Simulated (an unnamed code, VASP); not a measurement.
# HgTe, level by level in two programs

```
Hg Te
1.0
     0.00000    3.21450    3.21450
     3.21450    0.00000    3.21450
     3.21450    3.21450    0.00000
Hg Te
1 1
Direct
  0.00000 0.00000 0.00000
  0.75000 0.75000 0.75000
```

Single points on this cell with VASP 6.6.1 and the unnamed code. Each row is one pair of runs. Alike in all rows: spin: off; smearing: fermi-dirac, width 0.05 eV; VASP's potentials, cutoff: VASP PAW PBE potentials, release 64 (Hg, Te), 520 eV.

```tsv
level	k mesh	unnamed code's potentials, cutoff	gap on the k mesh at the Fermi level (eV), VASP	gap on the k mesh at the Fermi level (eV), the unnamed code	pressure (GPa), VASP	pressure (GPa), the unnamed code
r2SCAN0	4 × 4 × 4	unnamed-code PAW, 500 eV	0.87	0.89	2.2	2.3
r2SCAN50	4 × 4 × 4	unnamed-code PAW, 500 eV	2.15	2.25	0.8	1.4
PBE0	6 × 6 × 6	unnamed-code PAW, 420 eV	0.54	0.60	2.8	2.9
r2SCAN	4 × 4 × 4	unnamed-code PAW, 500 eV	none	none	3.7	3.6
r2SCAN-based global hybrid	4 × 4 × 4	unnamed-code PAW, 500 eV	none	none	3.2	3.2
PBE-based screened hybrid	4 × 4 × 4	unnamed-code PAW, 420 eV	none	none	3.6	3.6
```

Gap on the k mesh at the fermi level (eV): the two programs differ by at most 0.101; pressure (GPa): the two programs differ by at most 0.54.

VASP's potentials hold 18 valence electrons a cell and the unnamed code's 36, so a difference there can come from the potentials and not from the codes.

A gap of «none» marks a metal or a gap that the smearing closes.

The k mesh is coarse in some rows, so the values compare programs but aren't converged. Spin-orbit coupling is off throughout.

Wall times: r2SCAN50 single point in the unnamed code, 18 s on 2 threads. Between them, the runs used 1 to 2 threads of various AMD EPYC, Arm Neoverse and Intel Xeon processors, plus one NVIDIA H100 GPU for one of the runs. The times give a sense of scale, and aren't a controlled comparison. The hosts were shared, and the unnamed code was a development build.
